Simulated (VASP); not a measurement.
# Al3Bi2O (P6/mmm) in VASP: single point with PBE

Aim: the single point of Al3Bi2O with PBE.

Everything below comes from runs of VASP 6.6.1. Logs are shortened: lines on timing, memory, paths and dates and some standing lists are left out, and cuts for length are marked.

**1. The cell of the first run**

The structure is hexagonal, space group P6/mmm (No. 191). The conventional cell has a = 5.302 Å, b = 5.302 Å, c = 5.691 Å, α = 90.00°, β = 90.00°, γ = 120.00°. Al (site symmetry -6m2) has 2 Bi at 2.85 Å and 3 Al at 3.06 Å and 3 O at 3.06 Å within 3.7 Å. Within 3.7 Å of Al (site symmetry 6/mmm) lie 2 O at 2.85 Å and 6 Bi at 3.06 Å. Within 3.7 Å of Bi (site symmetry -6m2) lie 5 Al at 2.85 to 3.06 Å and 3 Bi at 3.06 Å. Within 3.7 Å of O (site symmetry 6/mmm) lie 8 Al at 2.85 to 3.06 Å.

The cell was generated, and may not be a known phase.

**2. Single point, PBE**

Input file INCAR:

```
  PREC = Accurate
  ENCUT = 600
  EDIFF = 1E-6
  ISMEAR = 0
  SIGMA = 0.2
  LREAL = F
  LASPH = T
  NELM = 120
  ALGO = Normal
  ISIF = 2
  LWAVE = F
  LCHARG = T
  GGA = PE
  LELF = T
  LVHAR = T
  NBANDS = 32
  GGA_COMPAT = F
```

Input file KPOINTS:

```
regular mesh
0
Gamma
  4 4 3
```

Input file POSCAR:

```
Al3Bi2O
1.0
    5.3015485179      0.0000000000      0.0000000000
   -2.6507742590      4.5912756959      0.0000000000
    0.0000000000      0.0000000000      5.6905533553
Al Bi O
3 2 1
Direct
    0.3333333333      0.6666666667      0.5000000000
    0.6666666667      0.3333333333      0.5000000000
    0.0000000000      0.0000000000      0.0000000000
    0.3333333333      0.6666666667      0.0000000000
    0.6666666667      0.3333333333      0.0000000000
    0.0000000000      0.0000000000      0.5000000000
```

Potentials or basis: VASP PAW PBE potentials, release 64 (Al, Bi_d, O).

On the command line:

```console
> cat potpaw_PBE.64/Al/POTCAR potpaw_PBE.64/Bi_d/POTCAR potpaw_PBE.64/O/POTCAR > POTCAR
> mpirun -np 1 vasp_std > vasp.out
```

OUTCAR:

```text
PREC = Accurate
   ENCUT = 600
   EDIFF = 1E-6
   ISMEAR = 0
   LREAL = F
   LASPH = T
   NELM = 120
   ISIF = 2
   GGA = PE

 ion  position               nearest neighbor table
   1  0.333  0.667  0.500-   4 2.85   4 2.85   2 3.06   2 3.06   2 3.06
   2  0.667  0.333  0.500-   5 2.85   5 2.85   1 3.06   1 3.06   1 3.06
   3  0.000  0.000  0.000-   4 3.06   5 3.06   5 3.06   4 3.06   5 3.06   4 3.06
   4  0.333  0.667  0.000-   1 2.85   1 2.85   5 3.06   5 3.06   3 3.06   3 3.06   3 3.06   5 3.06

   5  0.667  0.333  0.000-   2 2.85   2 2.85   4 3.06   4 3.06   3 3.06   3 3.06   3 3.06   4 3.06

   6  0.000  0.000  0.500-

  LATTYP: Found a hexagonal cell.
 ALAT       =     5.3015485179
 C/A-ratio  =     1.0733757007

  Lattice vectors:

 A1 = (   5.3015485179,   0.0000000000,   0.0000000000)
 A2 = (  -2.6507742590,   4.5912756959,   0.0000000000)
 A3 = (   0.0000000000,   0.0000000000,   5.6905533553)

Analysis of symmetry for initial positions (statically):
=====================================================================
 Subroutine PRICEL returns:
 Original cell was already a primitive cell.

 Routine SETGRP: Setting up the symmetry group for a
 hexagonal supercell.

 Subroutine GETGRP returns: Found 24 space group operations
 (whereof 24 operations were pure point group operations)
 out of a pool of 24 trial point group operations.

The static configuration has the point symmetry D_6h.

Analysis of symmetry for dynamics (positions and initial velocities):
=====================================================================
 Subroutine PRICEL returns:
 Original cell was already a primitive cell.

 Routine SETGRP: Setting up the symmetry group for a
 hexagonal supercell.

 Subroutine GETGRP returns: Found 24 space group operations
 (whereof 24 operations were pure point group operations)
 out of a pool of 24 trial point group operations.

The dynamic configuration has the point symmetry D_6h.

 Subroutine INISYM returns: Found 24 space group operations
 (whereof 24 operations are pure point group operations),
 and found     1 'primitive' translations

----------------------------------------------------------------------------------------

                                     Primitive cell

  volume of cell :     138.5130

  direct lattice vectors                    reciprocal lattice vectors
     5.301548518  0.000000000  0.000000000     0.188624134  0.108902195  0.000000000
    -2.650774259  4.591275696  0.000000000     0.000000000  0.217804390  0.000000000
     0.000000000  0.000000000  5.690553355     0.000000000  0.000000000  0.175729835

  length of vectors
     5.301548518  5.301548518  5.690553355     0.217804390  0.217804390  0.175729835

  position of ions in fractional coordinates (direct lattice)
     0.333333333  0.666666667  0.500000000
     0.666666667  0.333333333  0.500000000
     0.000000000  0.000000000  0.000000000
     0.333333333  0.666666667  0.000000000
     0.666666667  0.333333333  0.000000000
     0.000000000  0.000000000  0.500000000

  ion indices of the primitive-cell ions
   primitive index   ion index
                 1           1
                 2           2
                 3           3
                 4           4
                 5           5
                 6           6

----------------------------------------------------------------------------------------

 KPOINTS: regular mesh

Automatic generation of k-mesh.
 Grid dimensions read from file:
 generate k-points for:    4    4    3

 Generating k-lattice:

  Cartesian coordinates                     Fractional coordinates (reciprocal lattice)
     0.047156034  0.027225549  0.000000000     0.250000000  0.000000000  0.000000000
     0.000000000  0.054451097  0.000000000     0.000000000  0.250000000  0.000000000
     0.000000000  0.000000000  0.058576612     0.000000000  0.000000000  0.333333333

  Length of vectors
     0.054451097  0.054451097  0.058576612

  Shift w.r.t. Gamma in fractional coordinates (k-lattice)
     0.000000000  0.000000000  0.000000000

 Subroutine IBZKPT returns following result:
 ===========================================

 Found      8 irreducible k-points:

 Following reciprocal coordinates:
            Coordinates               Weight
  0.000000  0.000000  0.000000      1.000000
  0.250000  0.000000  0.000000      6.000000
  0.500000  0.000000  0.000000      3.000000
  0.250000  0.250000  0.000000      6.000000
  0.000000  0.000000  0.333333      2.000000
  0.250000  0.000000  0.333333     12.000000
  0.500000  0.000000  0.333333      6.000000
  0.250000  0.250000  0.333333     12.000000
   k-points           NKPTS =      8   k-points in BZ     NKDIM =      8   number of bands    NBANDS=     32
   number of dos      NEDOS =    301   number of ions     NIONS =      6
   total plane-waves  NPLWV =  84672
   dimension x,y,z NGX =    42 NGY =   42 NGZ =   48
   dimension x,y,z NGXF=    84 NGYF=   84 NGZF=   96
   ions per type =               3   2   1
   NGX,Y,Z   is equivalent  to a cutoff of  13.17, 13.17, 14.02 a.u.
   NGXF,Y,Z  is equivalent  to a cutoff of  26.34, 26.34, 28.05 a.u.
 SYSTEM =  unknown system
   PREC   = accura    normal or accurate (medium, high low for compatibility)
   ISTART =      0    job   : 0-new  1-cont  2-samecut
   ICHARG =      2    charge: 1-file 2-atom 10-const
   ISPIN  =      1    spin polarized calculation?
   LNONCOLLINEAR =      F non collinear calculations
   LSORBIT =      F    spin-orbit coupling
   LASPH  =      T    aspherical Exc in radial PAW
   ENCUT  =  600.0 eV  44.10 Ry    6.64 a.u.  10.59 10.59 11.37*2*pi/ulx,y,z
   NELM   =    120;   NELMIN=  2; NELMDL= -5     # of ELM steps
   EDIFF  = 0.1E-05   stopping-criterion for ELM
   LREAL  =      F    real-space projection
   EDIFFG = 0.1E-04   stopping-criterion for IOM
   NSW    =      0    number of steps for IOM
   IBRION =     -1    ionic relax: 0-MD 1-quasi-New 2-CG
   NFREE  =      0    steps in history (QN), initial steepest desc. (CG)
   ISIF   =      2    stress and relaxation
   ISYM   =      2    0-nonsym 1-usesym 2-fastsym
   POTIM  = 0.5000    time-step for ionic-motion
   TEBEG  =    0.0;   TEEND  =   0.0 temperature during run
   PSTRESS=    0.0 pullay stress
   NELECT =      45.0000    total number of electrons
   NUPDOWN=      -1.0000    fix difference up-down
   EMIN   =  10.00;   EMAX   =-10.00  energy-range for DOS
   EFERMI =   0.00;   METHOD = LEGACY
   ISMEAR =     0;   SIGMA  =   0.20  broadening in eV -4-tet -1-fermi 0-gaus
   EFERMI_NEDOS =   21; number of points for ismear=-14 and -15
   IALGO  =     38    algorithm
   IMIX   =      4    mixing-type and parameters
     AMIX     =   0.40;   BMIX     =  1.00
     AMIX_MAG =   1.60;   BMIX_MAG =  1.00
  volume/ion in A,a.u.               =      23.09       155.79
  Fermi-wavevector in a.u.,A,eV,Ry     =   1.125422  2.126740 17.232800  1.266575
  Thomas-Fermi vector in A             =   2.262099
   LORBIT       =      0    0 simple, 1 ext, 2 COOP (PROOUT), +10 PAW based schemes
   GGA     = PE    functional components
   LHFCALC =     F    Hartree Fock is set to
   AEXX    =    0.0000 exact exchange contribution
   IVDW    =     0    specifies the selected vdW correction
   LEPSILON=     F    determine dielectric tensor
   LRPA    =     F    only Hartree local field effects (RPA)
 non-spin polarized calculation
 Gauss-broadening in eV      SIGMA  =   0.20
  energy-cutoff  :      600.00
  volume of cell :      138.51
 maximum number of plane-waves:      4643
   NGX = 21   NGY = 21   NGZ = 23

 number of electron      45.0000001 magnetization

 Free energy of the ion-electron system (eV)
  ---------------------------------------------------
  ext. energy  EPLUGINS =         0.00000000
  ---------------------------------------------------
  free energy    TOTEN  =       -21.67708314 eV

  energy without entropy =      -21.62190955  energy(sigma->0) =      -21.64949635

 E-fermi :   5.9922     XC(G=0):  -9.6464

 val. band max:        5.8929266582   @ k =   0.2500   0.0000   0.3333
 cond. band min:       6.0170915892   @ k =   0.0000   0.0000   0.3333
 fundamental gap:      0.1241649310
 Fermi energy:         5.9921722650

 k-point     1 :       0.0000    0.0000    0.0000
  band No.  band energies     occupation
      1     -17.0996      2.00000
      2     -17.0919      2.00000
      3     -17.0919      2.00000
      4     -17.0018      2.00000
      5     -17.0018      2.00000
      6     -16.9439      2.00000
[... 24 lines left out ...]
     31      11.3489      0.00000
     32      11.3490      0.00000

 k-point     2 :       0.2500    0.0000    0.0000
  band No.  band energies     occupation
      1     -17.1451      2.00000
      2     -17.1439      2.00000
      3     -17.0920      2.00000
      4     -17.0068      2.00000
      5     -16.9901      2.00000
      6     -16.9079      2.00000
[... 24 lines left out ...]
     31      11.5556      0.00000
     32      11.6319      0.00000

 k-point     3 :       0.5000    0.0000    0.0000
  band No.  band energies     occupation
      1     -17.1811      2.00000
      2     -17.1790      2.00000
      3     -17.0860      2.00000
      4     -17.0115      2.00000
      5     -16.9737      2.00000
      6     -16.9154      2.00000
[... 24 lines left out ...]
     31      10.6999      0.00000
     32      12.7469      0.00000

 k-point     4 :       0.2500    0.2500    0.0000
  band No.  band energies     occupation
      1     -17.2110      2.00000
      2     -17.1311      2.00000
      3     -17.1012      2.00000
      4     -17.0143      2.00000
      5     -16.9664      2.00000
      6     -16.9224      2.00000
[... 24 lines left out ...]
     31      11.2069      0.00000
     32      11.5643      0.00000

 k-point     5 :       0.0000    0.0000    0.3333
  band No.  band energies     occupation
      1     -17.0980      2.00000
      2     -17.0919      2.00000
      3     -17.0919      2.00000
      4     -17.0019      2.00000
      5     -17.0019      2.00000
      6     -16.9439      2.00000
[... 24 lines left out ...]
     31      10.4931      0.00000
     32      12.5908      0.00000

 k-point     6 :       0.2500    0.0000    0.3333
  band No.  band energies     occupation
      1     -17.1448      2.00000
      2     -17.1439      2.00000
      3     -17.0909      2.00000
      4     -17.0070      2.00000
      5     -16.9902      2.00000
      6     -16.9071      2.00000
[... 24 lines left out ...]
     31      11.3798      0.00000
     32      11.9024      0.00000

 k-point     7 :       0.5000    0.0000    0.3333
  band No.  band energies     occupation
      1     -17.1809      2.00000
      2     -17.1790      2.00000
      3     -17.0850      2.00000
      4     -17.0117      2.00000
      5     -16.9738      2.00000
      6     -16.9154      2.00000
[... 24 lines left out ...]
     31      10.7379      0.00000
     32      11.4716      0.00000

 k-point     8 :       0.2500    0.2500    0.3333
  band No.  band energies     occupation
      1     -17.2110      2.00000
      2     -17.1308      2.00000
      3     -17.1003      2.00000
      4     -17.0145      2.00000
      5     -16.9665      2.00000
      6     -16.9225      2.00000
[... 24 lines left out ...]
     31      10.9259      0.00000
     32      11.3733      0.00000

------------------------ aborting loop because EDIFF is reached ----------------------------------------

  FORCE on cell =-STRESS in cart. coord.  units (eV):
  Direction    XX          YY          ZZ          XY          YZ          ZX
  --------------------------------------------------------------------------------------
  -------------------------------------------------------------------------------------
  Total        0.0760373      0.0760373     -0.0509628     -0.0000000      0.0000000      0.0000000
  in kB        0.8795214      0.8795214     -0.5894859     -0.0000000      0.0000000      0.0000000
  external PRESSURE =       0.3898523 kB  Pullay stress =       0.0000000 kB

 VOLUME and BASIS-vectors are now :
 -----------------------------------------------------------------------------
  energy-cutoff  :      600.00
  volume of cell :      138.51
      direct lattice vectors                 reciprocal lattice vectors
     5.301548518  0.000000000  0.000000000     0.188624134  0.108902195  0.000000000
    -2.650774259  4.591275696  0.000000000     0.000000000  0.217804390  0.000000000
     0.000000000  0.000000000  5.690553355     0.000000000  0.000000000  0.175729835

 POSITION                                       TOTAL-FORCE (eV/Angst)
 -----------------------------------------------------------------------------------
     -0.00000      3.06085      2.84528         0.000000      0.000000      0.000000
      2.65077      1.53043      2.84528        -0.000000      0.000000      0.000000
      0.00000      0.00000      0.00000        -0.000000      0.000000      0.000000
     -0.00000      3.06085      0.00000         0.000000      0.000000     -0.000000
      2.65077      1.53043      0.00000        -0.000000      0.000000      0.000000
      0.00000      0.00000      2.84528        -0.000000      0.000000      0.000000
 -----------------------------------------------------------------------------------
    total drift:                               -0.000000      0.000000      0.000000

  FREE ENERGIE OF THE ION-ELECTRON SYSTEM (eV)
  ---------------------------------------------------
  free  energy   TOTEN  =       -21.6770831396 eV

  energy  without entropy=      -21.6219095505  energy(sigma->0) =      -21.64949635
```

It took 57 s on 1 thread of Intel Xeon 8481C, shared host; peak memory 0.29 GiB.

Results:

```yaml
Free_energy: -21.6771 eV
Pressure: 0.0 GPa
Band_gap_on_the_k_mesh: zero (an odd number of electrons rules out a gap without spin polarisation)
```

Stress tensor (GPa, compression positive):
```
 0.09  0.00  0.00
 0.00  0.09  0.00
 0.00  0.00 -0.06
```

Levels at points of the mesh, in eV from the Fermi level:
```tsv
k point	band 21	band 22	band 23	band 24	band 25	band 26
(0.00, 0.00, 0.00)	-1.64	-1.10	-0.97	-0.97	0.14	0.86
(0.50, 0.00, 0.00)	-1.88	-0.74	1.17	1.23	1.45	2.20
```

Caveat: the k points lie up to 0.37 Å⁻¹ apart, too coarse for converged energies and pressures of a metal; spin-orbit coupling is left out, which moves the levels of the heavy elements.

The gap in the log of VASP goes by the Fermi energy; the results here count the filled bands.